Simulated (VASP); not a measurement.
# Ti3O4 (P6/mmm) in VASP: further runs

Ti3O4 is run at these levels: PBE; tasks: single point, relaxation of cell and atoms.

Everything below comes from runs of VASP 6.6.1. Logs are shortened: lines on timing, memory, paths and dates and some standing lists are left out, and cuts for length are marked.

## Step 1: The cell of the first run

It takes space group P6/mmm (No. 191, hexagonal). Conventional cell: a = 5.510 Å, b = 5.510 Å, c = 3.667 Å, α = 90.00°, β = 90.00°, γ = 120.00°. Ti (site symmetry mmm) has 2 O at 1.83 Å within 2.4 Å. O (site symmetry mmm) has 2 Ti at 1.83 Å within 2.4 Å. O (site symmetry 6/mmm) has 6 Ti at 2.76 Å and 14 O at 3.31 to 3.67 Å within 3.7 Å.

The cell was built from a structure type or drawn by symmetry, and may not be a known phase.

## Step 2: Single point, PBE

INCAR

```
SYSTEM = Ti3O4
PREC = Accurate
ENCUT = 600
EDIFF = 1E-6
ISMEAR = 0
SIGMA = 0.1
LREAL = .FALSE.
LASPH = .TRUE.
NELM = 120
ALGO = Normal
ISIF = 2
LWAVE = .FALSE.
LCHARG = .TRUE.
GGA = PE
LELF = .TRUE.
LVHAR = .TRUE.
NBANDS = 39
GGA_COMPAT = .FALSE.
```

KPOINTS

```
Automatic mesh
0
G
  6 6 6
  0 0 0
```

POSCAR

```
Ti3O4
1.0
    5.5101642281      0.0000000000      0.0000000000
   -2.7550821141      4.7719422006      0.0000000000
    0.0000000000      0.0000000000      3.6667555792
Ti O
3 4
Direct
    0.5000000000      0.0000000000      0.0000000000
    0.0000000000      0.5000000000      0.0000000000
    0.5000000000      0.5000000000      0.0000000000
    0.5000000000      0.0000000000      0.5000000000
    0.0000000000      0.5000000000      0.5000000000
    0.5000000000      0.5000000000      0.5000000000
    0.0000000000      0.0000000000      0.0000000000
```

Potentials or basis: VASP PAW PBE potentials, release 64 (Ti_sv, O).

Launch:

```bash
> cat potpaw_PBE.64/Ti_sv/POTCAR potpaw_PBE.64/O/POTCAR > POTCAR
> mpirun -np 1 vasp_std > vasp.out
```

OUTCAR:

```text
SYSTEM = Ti3O4
   PREC = Accurate
   ENCUT = 600
   EDIFF = 1E-6
   ISMEAR = 0
   LREAL = .FALSE.
   LASPH = .TRUE.
   NELM = 120
   ISIF = 2
   GGA = PE

 ion  position               nearest neighbor table
   1  0.500  0.000  0.000-   4 1.83   4 1.83   2 2.76   2 2.76   3 2.76   3 2.76
   2  0.000  0.500  0.000-   5 1.83   5 1.83   3 2.76   3 2.76   1 2.76   1 2.76
   3  0.500  0.500  0.000-   6 1.83   6 1.83   2 2.76   2 2.76   1 2.76   1 2.76
   4  0.500  0.000  0.500-   1 1.83   1 1.83
   5  0.000  0.500  0.500-   2 1.83   2 1.83
   6  0.500  0.500  0.500-   3 1.83   3 1.83
   7  0.000  0.000  0.000-

  LATTYP: Found a hexagonal cell.
 ALAT       =     5.5101642281
 C/A-ratio  =     0.6654530478

  Lattice vectors:

 A1 = (   5.5101642281,   0.0000000000,   0.0000000000)
 A2 = (  -2.7550821141,   4.7719422006,   0.0000000000)
 A3 = (   0.0000000000,   0.0000000000,   3.6667555792)

Analysis of symmetry for initial positions (statically):
=====================================================================
 Subroutine PRICEL returns:
 Original cell was already a primitive cell.

 Routine SETGRP: Setting up the symmetry group for a
 hexagonal supercell.

 Subroutine GETGRP returns: Found 24 space group operations
 (whereof 24 operations were pure point group operations)
 out of a pool of 24 trial point group operations.

The static configuration has the point symmetry D_6h.

Analysis of symmetry for dynamics (positions and initial velocities):
=====================================================================
 Subroutine PRICEL returns:
 Original cell was already a primitive cell.

 Routine SETGRP: Setting up the symmetry group for a
 hexagonal supercell.

 Subroutine GETGRP returns: Found 24 space group operations
 (whereof 24 operations were pure point group operations)
 out of a pool of 24 trial point group operations.

The dynamic configuration has the point symmetry D_6h.

 Subroutine INISYM returns: Found 24 space group operations
 (whereof 24 operations are pure point group operations),
 and found     1 'primitive' translations

----------------------------------------------------------------------------------------

                                     Primitive cell

  volume of cell :      96.4144

  direct lattice vectors                    reciprocal lattice vectors
     5.510164228  0.000000000  0.000000000     0.181482794  0.104779140  0.000000000
    -2.755082114  4.771942201  0.000000000     0.000000000  0.209558280  0.000000000
     0.000000000  0.000000000  3.666755579     0.000000000  0.000000000  0.272720660

  length of vectors
     5.510164228  5.510164228  3.666755579     0.209558280  0.209558280  0.272720660

  position of ions in fractional coordinates (direct lattice)
     0.500000000  0.000000000  0.000000000
     0.000000000  0.500000000  0.000000000
     0.500000000  0.500000000  0.000000000
     0.500000000  0.000000000  0.500000000
     0.000000000  0.500000000  0.500000000
     0.500000000  0.500000000  0.500000000
     0.000000000  0.000000000  0.000000000

  ion indices of the primitive-cell ions
   primitive index   ion index
                 1           1
                 2           2
                 3           3
                 4           4
                 5           5
                 6           6
                 7           7

----------------------------------------------------------------------------------------

 KPOINTS: Automatic mesh

Automatic generation of k-mesh.
 Grid dimensions read from file:
 generate k-points for:    6    6    6

 Generating k-lattice:

  Cartesian coordinates                     Fractional coordinates (reciprocal lattice)
     0.030247132  0.017463190  0.000000000     0.166666667  0.000000000  0.000000000
     0.000000000  0.034926380  0.000000000     0.000000000  0.166666667  0.000000000
     0.000000000  0.000000000  0.045453443     0.000000000  0.000000000  0.166666667

  Length of vectors
     0.034926380  0.034926380  0.045453443

  Shift w.r.t. Gamma in fractional coordinates (k-lattice)
     0.000000000  0.000000000  0.000000000

 Subroutine IBZKPT returns following result:
 ===========================================

 Found     28 irreducible k-points:

 Following reciprocal coordinates:
            Coordinates               Weight
  0.000000  0.000000  0.000000      1.000000
  0.166667  0.000000  0.000000      6.000000
  0.333333  0.000000  0.000000      6.000000
  0.500000  0.000000  0.000000      3.000000
  0.166667  0.166667  0.000000      6.000000
  0.333333  0.166667  0.000000     12.000000
[... 16 lines left out ...]
  0.166667  0.000000  0.500000      6.000000
  0.333333  0.000000  0.500000      6.000000
 [... further k-points ...]
   k-points           NKPTS =     28   k-points in BZ     NKDIM =     28   number of bands    NBANDS=     39
   number of dos      NEDOS =    301   number of ions     NIONS =      7
   total plane-waves  NPLWV =  69120
   dimension x,y,z NGX =    48 NGY =   48 NGZ =   30
   dimension x,y,z NGXF=    96 NGYF=   96 NGZF=   60
   ions per type =               3   4
   NGX,Y,Z   is equivalent  to a cutoff of  14.48, 14.48, 13.60 a.u.
   NGXF,Y,Z  is equivalent  to a cutoff of  28.96, 28.96, 27.20 a.u.
 SYSTEM =  Ti3O4
   PREC   = accura    normal or accurate (medium, high low for compatibility)
   ISTART =      0    job   : 0-new  1-cont  2-samecut
   ICHARG =      2    charge: 1-file 2-atom 10-const
   ISPIN  =      1    spin polarized calculation?
   LNONCOLLINEAR =      F non collinear calculations
   LSORBIT =      F    spin-orbit coupling
   LASPH  =      T    aspherical Exc in radial PAW
   ENCUT  =  600.0 eV  44.10 Ry    6.64 a.u.  11.01 11.01  7.32*2*pi/ulx,y,z
   NELM   =    120;   NELMIN=  2; NELMDL= -5     # of ELM steps
   EDIFF  = 0.1E-05   stopping-criterion for ELM
   LREAL  =      F    real-space projection
   EDIFFG = 0.1E-04   stopping-criterion for IOM
   NSW    =      0    number of steps for IOM
   IBRION =     -1    ionic relax: 0-MD 1-quasi-New 2-CG
   NFREE  =      0    steps in history (QN), initial steepest desc. (CG)
   ISIF   =      2    stress and relaxation
   ISYM   =      2    0-nonsym 1-usesym 2-fastsym
   POTIM  = 0.5000    time-step for ionic-motion
   TEBEG  =    0.0;   TEEND  =   0.0 temperature during run
   PSTRESS=    0.0 pullay stress
   NELECT =      60.0000    total number of electrons
   NUPDOWN=      -1.0000    fix difference up-down
   EMIN   =  10.00;   EMAX   =-10.00  energy-range for DOS
   EFERMI =   0.00;   METHOD = LEGACY
   ISMEAR =     0;   SIGMA  =   0.10  broadening in eV -4-tet -1-fermi 0-gaus
   EFERMI_NEDOS =   21; number of points for ismear=-14 and -15
   IALGO  =     38    algorithm
   IMIX   =      4    mixing-type and parameters
     AMIX     =   0.40;   BMIX     =  1.00
     AMIX_MAG =   1.60;   BMIX_MAG =  1.00
  volume/ion in A,a.u.               =      13.77        92.95
  Fermi-wavevector in a.u.,A,eV,Ry     =   1.397692  2.641254 26.579550  1.953542
  Thomas-Fermi vector in A             =   2.520923
   LORBIT       =      0    0 simple, 1 ext, 2 COOP (PROOUT), +10 PAW based schemes
   GGA     = PE    functional components
   LHFCALC =     F    Hartree Fock is set to
   AEXX    =    0.0000 exact exchange contribution
   IVDW    =     0    specifies the selected vdW correction
   LEPSILON=     F    determine dielectric tensor
   LRPA    =     F    only Hartree local field effects (RPA)
 non-spin polarized calculation
 Gauss-broadening in eV      SIGMA  =   0.10
  energy-cutoff  :      600.00
  volume of cell :       96.41
 maximum number of plane-waves:      3240
 NGX is ok and might be reduce to    48
   NGX = 21   NGY = 21   NGZ = 15

 number of electron      59.9999982 magnetization

 Free energy of the ion-electron system (eV)
  ---------------------------------------------------
  ext. energy  EPLUGINS =         0.00000000
  ---------------------------------------------------
  free energy    TOTEN  =       -53.37796132 eV

  energy without entropy =      -53.36017863  energy(sigma->0) =      -53.36906997

 E-fermi :   3.9945     XC(G=0): -10.3760

 val. band max:        3.9691871163   @ k =   0.3333   0.1667   0.1667
 cond. band min:       3.9950388809   @ k =   0.0000   0.0000   0.0000
 fundamental gap:      0.0258517646
 Fermi energy:         3.9944631829

 k-point     1 :       0.0000    0.0000    0.0000
  band No.  band energies     occupation
      1     -53.0195      2.00000
      2     -52.9094      2.00000
      3     -52.9094      2.00000
      4     -29.6254      2.00000
      5     -29.4271      2.00000
      6     -29.4271      2.00000
[... 31 lines left out ...]
     38       6.3491      0.00000
     39       6.6291      0.00000

 k-point     2 :       0.1667    0.0000    0.0000
  band No.  band energies     occupation
      1     -53.0130      2.00000
      2     -52.9160      2.00000
      3     -52.9094      2.00000
      4     -29.5895      2.00000
      5     -29.4204      2.00000
      6     -29.4028      2.00000
[... 31 lines left out ...]
     38       6.4448      0.00000
     39       6.4519      0.00000

 k-point     3 :       0.3333    0.0000    0.0000
  band No.  band energies     occupation
      1     -52.9964      2.00000
      2     -52.9329      2.00000
      3     -52.9095      2.00000
      4     -29.5172      2.00000
      5     -29.3771      2.00000
      6     -29.3375      2.00000
[... 832 lines left out ...]
 k-point    23 :       0.1667    0.0000    0.5000
  band No.  band energies     occupation
      1     -53.0089      2.00000
      2     -52.9122      2.00000
      3     -52.9057      2.00000
      4     -29.5809      2.00000
      5     -29.4677      2.00000
      6     -29.4134      2.00000
[... 31 lines left out ...]
     38       7.6792      0.00000
     39       7.7090      0.00000

 k-point    24 :       0.3333    0.0000    0.5000
  band No.  band energies     occupation
      1     -52.9923      2.00000
      2     -52.9291      2.00000
      3     -52.9057      2.00000
      4     -29.5091      2.00000
      5     -29.4511      2.00000
      6     -29.3879      2.00000
[... 31 lines left out ...]
     38       7.7313      0.00000
     39       7.8221      0.00000

 [... further k-points ...]

------------------------ aborting loop because EDIFF is reached ----------------------------------------

  FORCE on cell =-STRESS in cart. coord.  units (eV):
  Direction    XX          YY          ZZ          XY          YZ          ZX
  --------------------------------------------------------------------------------------
  -------------------------------------------------------------------------------------
  Total       -0.1897329     -0.1897329      0.4974739      0.0000000     -0.0000000      0.0000000
  in kB       -3.1529099     -3.1529099      8.2668333      0.0000000     -0.0000000      0.0000000
  external PRESSURE =       0.6536712 kB  Pullay stress =       0.0000000 kB

 VOLUME and BASIS-vectors are now :
 -----------------------------------------------------------------------------
  energy-cutoff  :      600.00
  volume of cell :       96.41
      direct lattice vectors                 reciprocal lattice vectors
     5.510164228  0.000000000  0.000000000     0.181482794  0.104779140  0.000000000
    -2.755082114  4.771942201  0.000000000     0.000000000  0.209558280  0.000000000
     0.000000000  0.000000000  3.666755579     0.000000000  0.000000000  0.272720660

 POSITION                                       TOTAL-FORCE (eV/Angst)
 -----------------------------------------------------------------------------------
      2.75508      0.00000      0.00000         0.000000      0.000000      0.000000
     -1.37754      2.38597      0.00000         0.000000      0.000000      0.000000
      1.37754      2.38597      0.00000        -0.000000      0.000000      0.000000
      2.75508      0.00000      1.83338         0.000000      0.000000      0.000000
     -1.37754      2.38597      1.83338         0.000000      0.000000      0.000000
      1.37754      2.38597      1.83338        -0.000000      0.000000      0.000000
      0.00000      0.00000      0.00000         0.000000      0.000000      0.000000
 -----------------------------------------------------------------------------------
    total drift:                               -0.000000      0.000000      0.000000

  FREE ENERGIE OF THE ION-ELECTRON SYSTEM (eV)
  ---------------------------------------------------
  free  energy   TOTEN  =       -53.3779613158 eV

  energy  without entropy=      -53.3601786290  energy(sigma->0) =      -53.36906997
```

It took 5.6 min on 1 thread of Intel Xeon 8259CL, shared host; peak memory 0.3 GiB.

What came out:

| Item | Value |
| --- | --- |
| Free energy | -53.3780 eV |
| Pressure | 0.1 GPa |
| Band gap on the k mesh | zero (bands 30 and 31 overlap by 1.09 eV) |

Caveat: semilocal functionals often make such compounds metallic where correlation or magnetic order opens a gap, which also shifts bond lengths.

## Step 3: Relaxation of cell and atoms, PBE

This run uses another cell than the first one, of 13.73 Å³/atom.

INCAR

```
SYSTEM = Ti3O4
PREC = Accurate
ENCUT = 600
EDIFF = 1E-7
ISMEAR = 0
SIGMA = 0.1
LREAL = .FALSE.
LASPH = .TRUE.
NELM = 120
ALGO = Normal
ISIF = 3
LWAVE = .FALSE.
LCHARG = .FALSE.
GGA = PE
IBRION = 2
NSW = 90
EDIFFG = -0.04
GGA_COMPAT = .FALSE.
NELMIN = 4
```

KPOINTS is that of step 2.

POSCAR, as its differences from that of step 2:

```diff
@@ -2,5 +2,5 @@
 1.0
-    5.5101642281      0.0000000000      0.0000000000
-   -2.7550821141      4.7719422006      0.0000000000
-    0.0000000000      0.0000000000      3.6667555792
+    5.5014312675      0.0000000000      0.0000000000
+   -2.7507156338      4.7643792349      0.0000000000
+    0.0000000000      0.0000000000      3.6678882616
 Ti O
```

Potentials or basis: VASP PAW PBE potentials, release 64 (Ti_sv, O).

Launch:

```bash
> cat potpaw_PBE.64/Ti_sv/POTCAR potpaw_PBE.64/O/POTCAR > POTCAR
> mpirun -np 1 vasp_std > vasp.out
```

OUTCAR:

```text
SYSTEM = Ti3O4
   PREC = Accurate
   ENCUT = 600
   EDIFF = 1E-7
   ISMEAR = 0
   LREAL = .FALSE.
   LASPH = .TRUE.
   NELM = 120
   ISIF = 3
   GGA = PE
   IBRION = 2
   NSW = 90
   EDIFFG = -0.04
   NELMIN = 4

 ion  position               nearest neighbor table
   1  0.500  0.000  0.000-   4 1.83   4 1.83   2 2.75   2 2.75   3 2.75   3 2.75
   2  0.000  0.500  0.000-   5 1.83   5 1.83   3 2.75   3 2.75   1 2.75   1 2.75
   3  0.500  0.500  0.000-   6 1.83   6 1.83   2 2.75   2 2.75   1 2.75   1 2.75
   4  0.500  0.000  0.500-   1 1.83   1 1.83
   5  0.000  0.500  0.500-   2 1.83   2 1.83
   6  0.500  0.500  0.500-   3 1.83   3 1.83
   7  0.000  0.000  0.000-

  LATTYP: Found a hexagonal cell.
 ALAT       =     5.5014312675
 C/A-ratio  =     0.6667152752
[... 279 lines left out ...]
  ext. energy  EPLUGINS =         0.00000000
  ---------------------------------------------------
  free energy    TOTEN  =       -53.37806321 eV

  energy without entropy =      -53.36041683  energy(sigma->0) =      -53.36924002

 E-fermi :   4.0076     XC(G=0): -10.3892

 val. band max:        4.0025905191   @ k =   0.0000   0.0000   0.0000
 cond. band min:       4.0170862426   @ k =   0.3333   0.3333   0.0000
 fundamental gap:      0.0144957234
 Fermi energy:         4.0076436011

 k-point     1 :       0.0000    0.0000    0.0000
  band No.  band energies     occupation
      1     -53.0004      2.00000
      2     -52.8882      2.00000
      3     -52.8882      2.00000
      4     -29.6136      2.00000
      5     -29.4098      2.00000
      6     -29.4098      2.00000
[... 925 lines left out ...]
     35       6.8443      0.00000
     36       7.2180      0.00000

 [... further k-points ...]

------------------------ aborting loop because EDIFF is reached ----------------------------------------

  FORCE on cell =-STRESS in cart. coord.  units (eV):
  Direction    XX          YY          ZZ          XY          YZ          ZX
  --------------------------------------------------------------------------------------
  -------------------------------------------------------------------------------------
  Total       -0.0304040     -0.0304040     -0.0299364      0.0000000      0.0000000      0.0000000
  in kB       -0.5064723     -0.5064723     -0.4986821      0.0000000      0.0000000      0.0000000
  external PRESSURE =      -0.5038756 kB  Pullay stress =       0.0000000 kB
[... 22 lines left out ...]
  FREE ENERGIE OF THE ION-ELECTRON SYSTEM (eV)
  ---------------------------------------------------
  free  energy   TOTEN  =       -53.3780632149 eV

  energy  without entropy=      -53.3604168322  energy(sigma->0) =      -53.36924002

 reached required accuracy - stopping structural energy minimisation
```

Run time: 12 min. Hardware: 1 thread of Intel Xeon 8259CL, shared host; peak memory 0.32 GiB.

Results:

```yaml
Free_energy: -53.3781 eV
Relaxed_volume: 13.74 Å³/atom
Relaxed_cell: a = 5.501 Å, b = 5.501 Å, c = 3.670 Å, α = 90.00°, β = 90.00°, γ = 120.00°
Space_group_after_relaxing_to_0.1_Å: P6/mmm (No. 191)
Energy_gained_by_relaxing: 0.0 meV/atom
Ionic_steps: 3
Pressure_after_relaxing: -0.1 GPa
Band_gap_on_the_k_mesh: zero (bands 30 and 31 overlap by 1.10 eV)
```

Final structure:
```cif
data_structure
_symmetry_space_group_name_H-M 'P 1'
_symmetry_Int_Tables_number 1
_cell_length_a 5.5010
_cell_length_b 5.5010
_cell_length_c 3.6701
_cell_angle_alpha 90.000
_cell_angle_beta 90.000
_cell_angle_gamma 120.000
_cell_volume 96.18
loop_
_atom_site_label
_atom_site_type_symbol
_atom_site_fract_x
_atom_site_fract_y
_atom_site_fract_z
_atom_site_occupancy
Ti1 Ti 0.50000 0.00000 0.00000 1
Ti2 Ti 0.00000 0.50000 0.00000 1
Ti3 Ti 0.50000 0.50000 0.00000 1
O1 O 0.50000 0.00000 0.50000 1
O2 O 0.00000 0.50000 0.50000 1
O3 O 0.50000 0.50000 0.50000 1
O4 O 0.00000 0.00000 0.00000 1
```

Caveat: semilocal functionals often make such compounds metallic where correlation or magnetic order opens a gap, which also shifts bond lengths.

(Part 1 of 2 ends here.)
